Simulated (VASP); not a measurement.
# N (Fd-3m) in VASP: notebook, part 2 of 3

VASP 6.6.1. Earlier steps stand in the parts before.

## 4. Electric field gradients, PBE

This run uses another cell than the first one, of 9.16 Å³/atom.

INCAR

```
PREC = Accurate
ENCUT = 520
EDIFF = 1E-8
ISMEAR = -1
SIGMA = 0.08
LREAL = F
LASPH = T
NELM = 60
ALGO = Normal
ISIF = 2
LWAVE = F
LCHARG = F
GGA = PE
LEFG = T
NBANDS = 12
```

KPOINTS

```
Automatic mesh
0
Gamma
  13 13 13
```

POSCAR

```
N
1.0
    0.0000000000      2.0920680360      2.0920680360
    2.0920680360      0.0000000000      2.0920680360
    2.0920680360      2.0920680360      0.0000000000
N
2
Direct
    0.0000000000      0.0000000000      0.0000000000
    0.2500000000      0.2500000000      0.2500000000
```

Potentials or basis: VASP PAW PBE potentials, release 64 (N).

Launch:

```bash
$ cat potpaw_PBE.64/N/POTCAR > POTCAR
$ mpirun -np 1 vasp_std > vasp.out
```

OUTCAR:

```text
PREC = Accurate
   ENCUT = 520
   EDIFF = 1E-8
   ISMEAR = -1
   LREAL = F
   LASPH = T
   NELM = 60
   ISIF = 2
   GGA = PE

 ion  position               nearest neighbor table
   1  0.000  0.000  0.000-
   2  0.250  0.250  0.250-

  LATTYP: Found a face centered cubic cell.
 ALAT       =     4.1841360720

  Lattice vectors:

 A1 = (   0.0000000000,   2.0920680360,   2.0920680360)
 A2 = (   2.0920680360,   0.0000000000,   2.0920680360)
 A3 = (   2.0920680360,   2.0920680360,   0.0000000000)

Analysis of symmetry for initial positions (statically):
=====================================================================
 Subroutine PRICEL returns:
 Original cell was already a primitive cell.

 Routine SETGRP: Setting up the symmetry group for a
 face centered cubic supercell.

 Subroutine GETGRP returns: Found 48 space group operations
 (whereof 24 operations were pure point group operations)
 out of a pool of 48 trial point group operations.

The static configuration has the point symmetry T_d .
 The point group associated with its full space group is O_h .

Analysis of symmetry for dynamics (positions and initial velocities):
=====================================================================
 Subroutine PRICEL returns:
 Original cell was already a primitive cell.

 Routine SETGRP: Setting up the symmetry group for a
 face centered cubic supercell.

 Subroutine GETGRP returns: Found 48 space group operations
 (whereof 24 operations were pure point group operations)
 out of a pool of 48 trial point group operations.

The dynamic configuration has the point symmetry T_d .
 The point group associated with its full space group is O_h .

 Subroutine INISYM returns: Found 48 space group operations
 (whereof 24 operations are pure point group operations),
 and found     1 'primitive' translations

----------------------------------------------------------------------------------------

                                     Primitive cell

  volume of cell :      18.3129

  direct lattice vectors                    reciprocal lattice vectors
     0.000000000  2.092068036  2.092068036    -0.238997963  0.238997963  0.238997963
     2.092068036  0.000000000  2.092068036     0.238997963 -0.238997963  0.238997963
     2.092068036  2.092068036  0.000000000     0.238997963  0.238997963 -0.238997963

  length of vectors
     2.958630990  2.958630990  2.958630990     0.413956616  0.413956616  0.413956616

  position of ions in fractional coordinates (direct lattice)
     0.000000000  0.000000000  0.000000000
     0.250000000  0.250000000  0.250000000

  ion indices of the primitive-cell ions
   primitive index   ion index
                 1           1
                 2           2

----------------------------------------------------------------------------------------

 KPOINTS: Automatic mesh

[... 83 lines left out ...]
   EFERMI_NEDOS =   21; number of points for ismear=-14 and -15
   IALGO  =     38    algorithm
   IMIX   =      4    mixing-type and parameters
     AMIX     =   0.40;   BMIX     =  1.00
     AMIX_MAG =   1.60;   BMIX_MAG =  1.00
  volume/ion in A,a.u.               =       9.16        61.79
  Fermi-wavevector in a.u.,A,eV,Ry     =   1.338101  2.528645 24.361441  1.790515
  Thomas-Fermi vector in A             =   2.466598
   LORBIT       =      0    0 simple, 1 ext, 2 COOP (PROOUT), +10 PAW based schemes
   GGA     = PE    functional components
   LHFCALC =     F    Hartree Fock is set to
   AEXX    =    0.0000 exact exchange contribution
   IVDW    =     0    specifies the selected vdW correction
   LEPSILON=     F    determine dielectric tensor
   LRPA    =     F    only Hartree local field effects (RPA)
 non-spin polarized calculation
  energy-cutoff  :      520.00
  volume of cell :       18.31
 maximum number of plane-waves:       531
 NGX is ok and might be reduce to    24
   NGX = 11   NGY = 11   NGZ = 11

 number of electron      10.0000001 magnetization

 Free energy of the ion-electron system (eV)
  ---------------------------------------------------
  ext. energy  EPLUGINS =         0.00000000
  ---------------------------------------------------
  free energy    TOTEN  =       -10.41720482 eV

  energy without entropy =      -10.40560028  energy(sigma->0) =      -10.41140255

 E-fermi :   4.3364     XC(G=0): -10.9839

 val. band max:        4.3351885789   @ k =  -0.2308   0.3846   0.1538
 cond. band min:       4.3755281342   @ k =   0.1538   0.1538   0.0000
 fundamental gap:      0.0403395553
 Fermi energy:         4.3363766446

 k-point     1 :       0.0000    0.0000    0.0000
  band No.  band energies     occupation
      1     -16.1498      2.00000
      2      -1.7079      2.00000
      3       0.7469      2.00000
      4       0.7469      2.00000
      5       0.7469      2.00000
      6       4.8586      0.00292
      7       4.8586      0.00292
      8       4.8586      0.00292
      9      15.2029      0.00000
     10      26.5762      0.00000
     11      26.5763      0.00000
     12      26.8464      0.00000
[... 331 lines left out ...]
 k-point    24 :       0.4615    0.1538    0.0000
  band No.  band energies     occupation
      1     -13.4035      2.00000
      2      -8.4612      2.00000
      3      -2.0918      2.00000
      4      -1.1350      2.00000
      5       2.7305      2.00000
      6       6.0744      0.00000
      7       7.2751      0.00000
      8       8.4825      0.00000
      9      17.5195      0.00000
     10      19.0850      0.00000
     11      24.5292      0.00000
     12      25.1718      0.00000

 [... further k-points ...]

------------------------ aborting loop because EDIFF is reached ----------------------------------------

  FORCE on cell =-STRESS in cart. coord.  units (eV):
  Direction    XX          YY          ZZ          XY          YZ          ZX
  --------------------------------------------------------------------------------------
  -------------------------------------------------------------------------------------
  Total        0.0023330      0.0023330      0.0023330     -0.0000000     -0.0000000      0.0000000
  in kB        0.2041127      0.2041127      0.2041127     -0.0000000     -0.0000000      0.0000000
  external PRESSURE =       0.2041127 kB  Pullay stress =       0.0000000 kB

 VOLUME and BASIS-vectors are now :
 -----------------------------------------------------------------------------
  energy-cutoff  :      520.00
  volume of cell :       18.31
      direct lattice vectors                 reciprocal lattice vectors
     0.000000000  2.092068036  2.092068036    -0.238997963  0.238997963  0.238997963
     2.092068036  0.000000000  2.092068036     0.238997963 -0.238997963  0.238997963
     2.092068036  2.092068036  0.000000000     0.238997963  0.238997963 -0.238997963

 POSITION                                       TOTAL-FORCE (eV/Angst)
 -----------------------------------------------------------------------------------
      0.00000      0.00000      0.00000         0.000000      0.000000      0.000000
      1.04603      1.04603      1.04603        -0.000000     -0.000000     -0.000000
 -----------------------------------------------------------------------------------
    total drift:                               -0.000000     -0.000000      0.000000

  FREE ENERGIE OF THE ION-ELECTRON SYSTEM (eV)
  ---------------------------------------------------
  free  energy   TOTEN  =       -10.4172048156 eV

  energy  without entropy=      -10.4056002798  energy(sigma->0) =      -10.41140255

 Electric field gradients (V/A^2)
---------------------------------------------------------------------
 ion       V_xx      V_yy      V_zz      V_xy      V_xz      V_yz
---------------------------------------------------------------------
   1      -0.000    -0.000     0.000    -0.000    -0.000    -0.000
   2      -0.000    -0.000     0.000    -0.000    -0.000    -0.000
---------------------------------------------------------------------

 Electric field gradients after diagonalization (V/A^2)
 (convention: |V_zz| > |V_xx| > |V_yy|)
----------------------------------------------------------------------
 ion       V_xx      V_yy      V_zz     asymmetry (V_yy - V_xx)/ V_zz
----------------------------------------------------------------------
   1       0.000     0.000    -0.001       0.000
   2       0.000     0.000    -0.001       0.000
----------------------------------------------------------------------

           NMR quadrupolar parameters

 Cq : quadrupolar parameter    Cq=e*Q*V_zz/h
 eta: asymmetry parameters     (V_yy - V_xx)/ V_zz
 Q  : nuclear electric quadrupole moment in mb (millibarn)
----------------------------------------------------------------------
 ion       Cq(MHz)       eta       Q (mb)
----------------------------------------------------------------------
   1      -0.000       0.000       1.000
   2      -0.000       0.000       1.000
----------------------------------------------------------------------
```

OSZICAR:

```text
N       E                     dE             d eps       ncg     rms          rms(c)
DAV:   1     0.209887134630E+02    0.20989E+02   -0.54107E+03  2048   0.789E+02
DAV:   2    -0.956406710966E+01   -0.30553E+02   -0.29191E+02  2552   0.165E+02
DAV:   3    -0.104370201859E+02   -0.87295E+00   -0.86378E+00  2268   0.241E+01
DAV:   4    -0.104395873131E+02   -0.25671E-02   -0.25665E-02  2200   0.147E+00
DAV:   5    -0.104395923940E+02   -0.50809E-05   -0.50810E-05  2300   0.653E-02    0.263E+00
DAV:   6    -0.104229476011E+02    0.16645E-01   -0.78726E-03  2128   0.715E-01    0.159E+00
DAV:   7    -0.104171369220E+02    0.58107E-02   -0.10176E-02  2184   0.806E-01    0.164E-01
DAV:   8    -0.104171754152E+02   -0.38493E-04   -0.42158E-04  2092   0.186E-01    0.235E-02
DAV:   9    -0.104172005303E+02   -0.25115E-04   -0.16445E-05  2144   0.374E-02    0.992E-03
DAV:  10    -0.104172045801E+02   -0.40498E-05   -0.62171E-06  2096   0.188E-02    0.172E-03
DAV:  11    -0.104172047483E+02   -0.16828E-06   -0.12224E-07  2268   0.322E-03    0.652E-04
DAV:  12    -0.104172048083E+02   -0.59927E-07   -0.16210E-08  2092   0.115E-03    0.710E-05
DAV:  13    -0.104172048186E+02   -0.10313E-07   -0.41461E-10  1072   0.178E-04    0.233E-05
DAV:  14    -0.104172048156E+02    0.29358E-08   -0.33805E-11  1064   0.665E-05
   1 F= -.10417205E+02 E0= -.10411403E+02  d E =-.116045E-01
```

Run time: 22 s. Hardware: 1 thread of Intel Xeon Platinum 8375C at 2.90GHz (Ice Lake), shared host; peak memory 0.13 GiB.

What came out:

| Property | Result |
| --- | --- |
| Free energy | -10.4172 eV |
| Pressure | 0.0 GPa |
| Band gap on the k mesh | zero (bands 5 and 6 overlap by 1.30 eV) |
| Largest electric field gradient by atom | under 0.05 V/Å² on every atom |

Levels at points of the mesh, in eV from the Fermi level:
```csv
k point,band 1,band 2,band 3,band 4,band 5,band 6,band 7,band 8,band 9,band 10
"(0.00, 0.00, 0.00)",-20.49,-6.04,-3.59,-3.59,-3.59,0.52,0.52,0.52,10.87,22.24
```

[end of part 2 of 3]

The gap in the log of VASP goes by the Fermi energy; the results here count the filled bands.